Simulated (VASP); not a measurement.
WSe2: single point with PBEsol

Crystal: WSe2.

```
CELL_PARAMETERS angstrom
3.26792 0.00000 0.00000
-1.63396 2.83010 0.00000
0.00000 0.00000 12.88295
ATOMIC_POSITIONS crystal
W 0.33333 0.66667 0.25000
W 0.66667 0.33333 0.75000
Se 0.33333 0.66667 0.62014
Se 0.66667 0.33333 0.12014
Se 0.33333 0.66667 0.87986
Se 0.66667 0.33333 0.37986
```

| Item | Value |
| --- | --- |
| Program | VASP 6.6.1 |
| Task | single point |
| Functional | PBEsol |
| Potentials or basis | VASP PAW PBE potentials, release 64 (W_sv, Se) |
| Cutoff | 500 eV |
| k mesh | 10 × 10 × 3 |
| Occupations | fermi-dirac, width 0.02 eV |
| Spin | collinear spin |
| Starting moments | [2.0, 2.0, 0.0, 0.0, 0.0, 0.0] μB |
| Dipole correction | no |
| Further INCAR settings | ALGO = Normal; EDIFF = 1e-06; NBANDS = 39 |

```
Pressure                                              : 1.1 GPa
Largest force                                         : 0.066 eV/Å
Band gap on the k mesh                                : 0.92 eV (least direct gap 1.83 eV)
Net moment                                            : 0.00 μB per cell
Valence electrons inside the program's atomic spheres : W 12.02; Se 3.90
```

Forces in eV/Å, atoms in the order of the input:
```
W    0.000  0.000  0.000
W    0.000  0.000  0.000
Se   0.000  0.000 -0.066
Se   0.000  0.000 -0.066
Se   0.000  0.000  0.066
Se   0.000  0.000  0.066
```

Stress tensor (GPa, compression positive):
```
0.86 0.00 0.00
0.00 0.86 0.00
0.00 0.00 1.57
```

Levels at points of the mesh, in eV from the valence-band top:
Spin up:
```tsv
k point	band 22	band 23	band 24	band 25	band 26	band 27	band 28	band 29	band 30	band 31
(0.00, 0.00, 0.00)	-1.48	-1.48	-1.21	-1.03	0.00	2.70	2.70	2.75	2.75	2.80
(0.50, 0.00, 0.00)	-2.44	-1.48	-1.33	-1.32	-1.06	2.19	2.23	2.30	2.72	2.94
```
Spin down:
```csv
k point,band 22,band 23,band 24,band 25,band 26,band 27,band 28,band 29,band 30,band 31
"(0.00, 0.00, 0.00)",-1.48,-1.48,-1.21,-1.03,0.00,2.70,2.70,2.75,2.75,2.80
"(0.50, 0.00, 0.00)",-2.44,-1.48,-1.33,-1.32,-1.06,2.19,2.23,2.30,2.72,2.94
```

Wall time 8.2 min on 1 thread of Oxide Virtual Turin-like Processor (shared host), peak memory 0.33 GiB.

Caveat: the PAW data sets were made with another functional, which shifts forces and pressure a little; spin-orbit coupling is left out, which moves the levels of the heavy elements; this functional lacks dispersion, which binds layers or chains, so the pressure and a relaxed spacing across them are unreliable. A k mesh can miss the band edges.
